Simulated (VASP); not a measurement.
# Sm (Fd-3m) in VASP: notebook

The runs below take Sm through electric field gradients, with PBE.

Program: VASP 6.6.1. These are calculated values, not measurements. Logs are shortened: lines on timing, memory, paths and dates and some standing lists are left out, and cuts for length are marked.

## 1. The cell of the first run

Symmetry: Fd-3m, No. 227, cubic system. The conventional cell has a = 6.477 Å, b = 6.477 Å, c = 6.477 Å, α = 90.00°, β = 90.00°, γ = 90.00°. Within 3.7 Å of Sm (site symmetry -43m) lie 4 Sm at 2.80 Å.

This isn't the form of Sm at room conditions, which is rhombohedral.

## 2. Electric field gradients, PBE, collinear spin, ferromagnetic start

INCAR

```
SYSTEM = Sm
PREC = Accurate
ENCUT = 520
EDIFF = 1E-8
ISMEAR = -1
SIGMA = 0.03
LREAL = .FALSE.
LASPH = .TRUE.
NELM = 200
ALGO = Normal
ISIF = 2
LWAVE = .FALSE.
LCHARG = .FALSE.
ISPIN = 2
MAGMOM = 5 5
LORBIT = 11
LMAXMIX = 6
GGA = PE
LEFG = .TRUE.
NBANDS = 27
GGA_COMPAT = .FALSE.
```

KPOINTS

```
Automatic mesh
0
G
  10 10 10
  0 0 0
```

POSCAR

```
Sm
1.0
    0.0000000000      3.2386610387      3.2386610387
    3.2386610387      0.0000000000      3.2386610387
    3.2386610387      3.2386610387      0.0000000000
Sm
2
Direct
    0.0000000000      0.0000000000      0.0000000000
    0.2500000000      0.2500000000      0.2500000000
```

Potentials or basis: VASP PAW PBE potentials, release 64 (Sm).

The run is started by

```
$ cat potpaw_PBE.64/Sm/POTCAR > POTCAR
$ mpirun -np 1 vasp_std > vasp.out
```

OUTCAR:

```text
SYSTEM = Sm
   PREC = Accurate
   ENCUT = 520
   EDIFF = 1E-8
   ISMEAR = -1
   LREAL = .FALSE.
   LASPH = .TRUE.
   NELM = 200
   ISIF = 2
   ISPIN = 2
   LORBIT = 11
   GGA = PE

 ion  position               nearest neighbor table
   1  0.000  0.000  0.000-   2 2.80   2 2.80   2 2.80   2 2.80
   2  0.250  0.250  0.250-   1 2.80   1 2.80   1 2.80   1 2.80

  LATTYP: Found a face centered cubic cell.
 ALAT       =     6.4773220774

  Lattice vectors:

 A1 = (   0.0000000000,   3.2386610387,   3.2386610387)
 A2 = (   3.2386610387,   0.0000000000,   3.2386610387)
 A3 = (   3.2386610387,   3.2386610387,   0.0000000000)

Analysis of symmetry for initial positions (statically):
=====================================================================
 Subroutine PRICEL returns:
 Original cell was already a primitive cell.

 Routine SETGRP: Setting up the symmetry group for a
 face centered cubic supercell.

 Subroutine GETGRP returns: Found 48 space group operations
 (whereof 24 operations were pure point group operations)
 out of a pool of 48 trial point group operations.

The static configuration has the point symmetry T_d .
 The point group associated with its full space group is O_h .

Analysis of symmetry for dynamics (positions and initial velocities):
=====================================================================
 Subroutine PRICEL returns:
 Original cell was already a primitive cell.

 Routine SETGRP: Setting up the symmetry group for a
 face centered cubic supercell.

 Subroutine GETGRP returns: Found 48 space group operations
 (whereof 24 operations were pure point group operations)
 out of a pool of 48 trial point group operations.

The dynamic configuration has the point symmetry T_d .
 The point group associated with its full space group is O_h .

Analysis of structural, dynamic, and magnetic symmetry:
=====================================================================
 Subroutine PRICEL returns:
 Original cell was already a primitive cell.

 Routine SETGRP: Setting up the symmetry group for a
 face centered cubic supercell.

 Subroutine GETGRP returns: Found 48 space group operations
 (whereof 24 operations were pure point group operations)
 out of a pool of 48 trial point group operations.

The overall configuration has the point symmetry T_d .
 The point group associated with its full space group is O_h .

 Subroutine INISYM returns: Found 48 space group operations
 (whereof 24 operations are pure point group operations),
 and found     1 'primitive' translations

----------------------------------------------------------------------------------------

                                     Primitive cell

  volume of cell :      67.9401

  direct lattice vectors                    reciprocal lattice vectors
     0.000000000  3.238661039  3.238661039    -0.154384789  0.154384789  0.154384789
     3.238661039  0.000000000  3.238661039     0.154384789 -0.154384789  0.154384789
     3.238661039  3.238661039  0.000000000     0.154384789  0.154384789 -0.154384789

  length of vectors
     4.580158365  4.580158365  4.580158365     0.267402298  0.267402298  0.267402298

  position of ions in fractional coordinates (direct lattice)
     0.000000000  0.000000000  0.000000000
     0.250000000  0.250000000  0.250000000

  ion indices of the primitive-cell ions
   primitive index   ion index
                 1           1
                 2           2

----------------------------------------------------------------------------------------

 KPOINTS: Automatic mesh

Automatic generation of k-mesh.
 Grid dimensions read from file:
 generate k-points for:   10   10   10

 Generating k-lattice:

  Cartesian coordinates                     Fractional coordinates (reciprocal lattice)
    -0.015438479  0.015438479  0.015438479     0.100000000  0.000000000  0.000000000
     0.015438479 -0.015438479  0.015438479     0.000000000  0.100000000  0.000000000
     0.015438479  0.015438479 -0.015438479     0.000000000  0.000000000  0.100000000

  Length of vectors
     0.026740230  0.026740230  0.026740230

  Shift w.r.t. Gamma in fractional coordinates (k-lattice)
     0.000000000  0.000000000  0.000000000

 Subroutine IBZKPT returns following result:
 ===========================================

 Found     47 irreducible k-points:

 Following reciprocal coordinates:
            Coordinates               Weight
  0.000000  0.000000  0.000000      1.000000
  0.100000  0.000000  0.000000      8.000000
  0.200000  0.000000  0.000000      8.000000
  0.300000  0.000000  0.000000      8.000000
  0.400000  0.000000  0.000000      8.000000
  0.500000  0.000000  0.000000      4.000000
[... 16 lines left out ...]
  0.300000  0.300000  0.000000      6.000000
  0.400000  0.300000  0.000000     24.000000
 [... further k-points ...]
   k-points           NKPTS =     47   k-points in BZ     NKDIM =     47   number of bands    NBANDS=     27
   number of dos      NEDOS =    301   number of ions     NIONS =      2
   total plane-waves  NPLWV =  46656
   dimension x,y,z NGX =    36 NGY =   36 NGZ =   36
   dimension x,y,z NGXF=    72 NGYF=   72 NGZF=   72
   ions per type =               2
   NGX,Y,Z   is equivalent  to a cutoff of  13.07, 13.07, 13.07 a.u.
   NGXF,Y,Z  is equivalent  to a cutoff of  26.13, 26.13, 26.13 a.u.
 SYSTEM =  Sm
   PREC   = accura    normal or accurate (medium, high low for compatibility)
   ISTART =      0    job   : 0-new  1-cont  2-samecut
   ICHARG =      2    charge: 1-file 2-atom 10-const
   ISPIN  =      2    spin polarized calculation?
   LNONCOLLINEAR =      F non collinear calculations
   LSORBIT =      F    spin-orbit coupling
   LASPH  =      T    aspherical Exc in radial PAW
   ENCUT  =  520.0 eV  38.22 Ry    6.18 a.u.   8.52  8.52  8.52*2*pi/ulx,y,z
   NELM   =    200;   NELMIN=  2; NELMDL= -5     # of ELM steps
   EDIFF  = 0.1E-07   stopping-criterion for ELM
   LREAL  =      F    real-space projection
   EDIFFG = 0.1E-06   stopping-criterion for IOM
   NSW    =      0    number of steps for IOM
   IBRION =     -1    ionic relax: 0-MD 1-quasi-New 2-CG
   NFREE  =      0    steps in history (QN), initial steepest desc. (CG)
   ISIF   =      2    stress and relaxation
   ISYM   =      2    0-nonsym 1-usesym 2-fastsym
   POTIM  = 0.5000    time-step for ionic-motion
   TEBEG  =    0.0;   TEEND  =   0.0 temperature during run
   PSTRESS=    0.0 pullay stress
   NELECT =      32.0000    total number of electrons
   NUPDOWN=      -1.0000    fix difference up-down
   EMIN   =  10.00;   EMAX   =-10.00  energy-range for DOS
   EFERMI =   0.00;   METHOD = LEGACY
   ISMEAR =    -1;   SIGMA  =   0.03  broadening in eV -4-tet -1-fermi 0-gaus
   EFERMI_NEDOS =   21; number of points for ismear=-14 and -15
   IALGO  =     38    algorithm
   IMIX   =      4    mixing-type and parameters
     AMIX     =   0.40;   BMIX     =  1.00
     AMIX_MAG =   1.60;   BMIX_MAG =  1.00
  volume/ion in A,a.u.               =      33.97       229.24
  Fermi-wavevector in a.u.,A,eV,Ry     =   1.273745  2.407030 22.074468  1.622428
  Thomas-Fermi vector in A             =   2.406552
   LORBIT       =     11    0 simple, 1 ext, 2 COOP (PROOUT), +10 PAW based schemes
   GGA     = PE    functional components
   LHFCALC =     F    Hartree Fock is set to
   AEXX    =    0.0000 exact exchange contribution
   IVDW    =     0    specifies the selected vdW correction
   LEPSILON=     F    determine dielectric tensor
   LRPA    =     F    only Hartree local field effects (RPA)
 spin polarized calculation
  energy-cutoff  :      520.00
  volume of cell :       67.94
 maximum number of plane-waves:      1850
 NGX is ok and might be reduce to    36
   NGX = 17   NGY = 17   NGZ = 17

 number of electron      32.0000001 magnetization      12.5962739

 Free energy of the ion-electron system (eV)
  ---------------------------------------------------
  ext. energy  EPLUGINS =         0.00000000
  ---------------------------------------------------
  free energy    TOTEN  =       -16.64025435 eV

  energy without entropy =      -16.60679570  energy(sigma->0) =      -16.62352502

 E-fermi :   2.5181     XC(G=0):  -9.5806

 val. band max:        2.5136809998   @ k =  -0.4000   0.4000   0.0000
 cond. band min:       2.5261012506   @ k =   0.5000   0.2000   0.1000
 fundamental gap:      0.0124202508
 Fermi energy:         2.5180615190

 spin component 1

 k-point     1 :       0.0000    0.0000    0.0000
  band No.  band energies     occupation
      1     -38.1026      1.00000
      2     -37.0503      1.00000
      3     -18.2411      1.00000
      4     -18.2411      1.00000
      5     -18.2411      1.00000
      6     -16.5270      1.00000
[... 19 lines left out ...]
     26       3.8759      0.00000
     27       3.8759      0.00000
[... 661 lines left out ...]
 k-point    24 :       0.4000    0.3000    0.0000
  band No.  band energies     occupation
      1     -37.8248      1.00000
      2     -37.3595      1.00000
      3     -18.6213      1.00000
      4     -18.6003      1.00000
      5     -17.7810      1.00000
      6     -16.9956      1.00000
[... 19 lines left out ...]
     26       3.8801      0.00000
     27       4.2283      0.00000

 [... further k-points ...]

 spin component 2

 k-point     1 :       0.0000    0.0000    0.0000
  band No.  band energies     occupation
      1     -35.4263      1.00000
      2     -34.2664      1.00000
      3     -16.1892      1.00000
      4     -16.1892      1.00000
      5     -16.1892      1.00000
      6     -14.4056      1.00000
[... 19 lines left out ...]
     26       6.6094      0.00000
     27       6.6221      0.00000
[... 661 lines left out ...]
 k-point    24 :       0.4000    0.3000    0.0000
  band No.  band energies     occupation
      1     -35.1218      1.00000
      2     -34.6091      1.00000
      3     -16.6095      1.00000
      4     -16.5851      1.00000
      5     -15.7088      1.00000
      6     -14.8963      1.00000
[... 19 lines left out ...]
     26       6.6909      0.00000
     27       6.7790      0.00000

 [... further k-points ...]

------------------------ aborting loop because EDIFF is reached ----------------------------------------

  FORCE on cell =-STRESS in cart. coord.  units (eV):
  Direction    XX          YY          ZZ          XY          YZ          ZX
  --------------------------------------------------------------------------------------
  -------------------------------------------------------------------------------------
  Total        0.0066993      0.0066993      0.0066993     -0.0000000     -0.0000000     -0.0000000
  in kB        0.1579838      0.1579838      0.1579838     -0.0000000     -0.0000000     -0.0000000
  external PRESSURE =       0.1579838 kB  Pullay stress =       0.0000000 kB

 VOLUME and BASIS-vectors are now :
 -----------------------------------------------------------------------------
  energy-cutoff  :      520.00
  volume of cell :       67.94
      direct lattice vectors                 reciprocal lattice vectors
     0.000000000  3.238661039  3.238661039    -0.154384789  0.154384789  0.154384789
     3.238661039  0.000000000  3.238661039     0.154384789 -0.154384789  0.154384789
     3.238661039  3.238661039  0.000000000     0.154384789  0.154384789 -0.154384789

 POSITION                                       TOTAL-FORCE (eV/Angst)
 -----------------------------------------------------------------------------------
      0.00000      0.00000      0.00000         0.000000     -0.000000     -0.000000
      1.61933      1.61933      1.61933        -0.000000      0.000000      0.000000
 -----------------------------------------------------------------------------------
    total drift:                                0.000000      0.000000      0.000000

  FREE ENERGIE OF THE ION-ELECTRON SYSTEM (eV)
  ---------------------------------------------------
  free  energy   TOTEN  =       -16.6402543462 eV

  energy  without entropy=      -16.6067957038  energy(sigma->0) =      -16.62352502

 Electric field gradients (V/A^2)
---------------------------------------------------------------------
 ion       V_xx      V_yy      V_zz      V_xy      V_xz      V_yz
---------------------------------------------------------------------
   1       0.000     0.000    -0.000     0.000     0.000     0.000
   2      -0.000     0.000    -0.000     0.000     0.000     0.000
---------------------------------------------------------------------

 Electric field gradients after diagonalization (V/A^2)
 (convention: |V_zz| > |V_xx| > |V_yy|)
----------------------------------------------------------------------
 ion       V_xx      V_yy      V_zz     asymmetry (V_yy - V_xx)/ V_zz
----------------------------------------------------------------------
   1      -0.000    -0.000     0.001       0.000
   2      -0.000    -0.000     0.001       0.000
----------------------------------------------------------------------

           NMR quadrupolar parameters

 Cq : quadrupolar parameter    Cq=e*Q*V_zz/h
 eta: asymmetry parameters     (V_yy - V_xx)/ V_zz
 Q  : nuclear electric quadrupole moment in mb (millibarn)
----------------------------------------------------------------------
 ion       Cq(MHz)       eta       Q (mb)
----------------------------------------------------------------------
   1       0.000       0.000       1.000
   2       0.000       0.000       1.000
----------------------------------------------------------------------

 total charge

# of ion       s       p       d       f       tot
--------------------------------------------------
    1        2.033   5.589   0.733   5.595  13.950
    2        2.033   5.589   0.733   5.595  13.950
--------------------------------------------------
tot          4.065  11.177   1.467  11.191  27.900

 magnetization (x)

# of ion       s       p       d       f       tot
--------------------------------------------------
    1       -0.001  -0.095   0.318   5.562   5.784
    2       -0.001  -0.095   0.318   5.562   5.784
--------------------------------------------------
tot         -0.001  -0.189   0.635  11.124  11.568
```

Run time: 14 min. Hardware: 1 thread of Intel Xeon 8259CL, shared host; peak memory 0.33 GiB.

Results:

```yaml
Free_energy: -16.6403 eV
Pressure: 0.0 GPa
Net_moment: 12.60 μB per cell
Site_moments: Sm +5.78 μB
Largest_electric_field_gradient_by_atom: under 0.05 V/Å² on every atom
Valence_electrons_inside_the_program's_atomic_spheres: Sm 13.95
```

Levels at points of the mesh, in eV from the Fermi level:
Spin up:
```csv
k point,band 18,band 19,band 20,band 21,band 22,band 23,band 24,band 25,band 26,band 27
"(0.00, 0.00, 0.00)",-0.39,-0.16,-0.16,-0.16,-0.09,0.14,0.14,0.14,1.36,1.36
"(0.50, 0.00, 0.00)",-0.20,-0.16,-0.16,-0.10,-0.03,0.12,0.27,0.27,0.32,1.21
"(0.50, 0.50, 0.00)",-0.46,-0.18,-0.18,-0.13,-0.13,0.02,0.02,1.44,1.44,2.04
```
Spin down:
```
           k point  band 7  band 8  band 9  band 10  band 11  band 12  band 13  band 14
(0.00, 0.00, 0.00)  -16.92  -16.92   -2.59     0.88     0.88     2.26     2.26     2.26
(0.50, 0.00, 0.00)  -16.61  -16.61   -0.21     0.15     0.79     0.79     1.79     1.79
(0.50, 0.50, 0.00)  -16.27  -16.27   -0.71    -0.71     1.66     1.66     2.51     2.51
```

Caveat: the magnetic or orbital state may not be the lowest; spin-orbit coupling is left out, which moves the levels of the heavy elements; semilocal functionals describe open f shells poorly, which spoils levels, moments and volumes. The state reached can hang on the start; a lower one may exist.

[end of part 1 of 2]
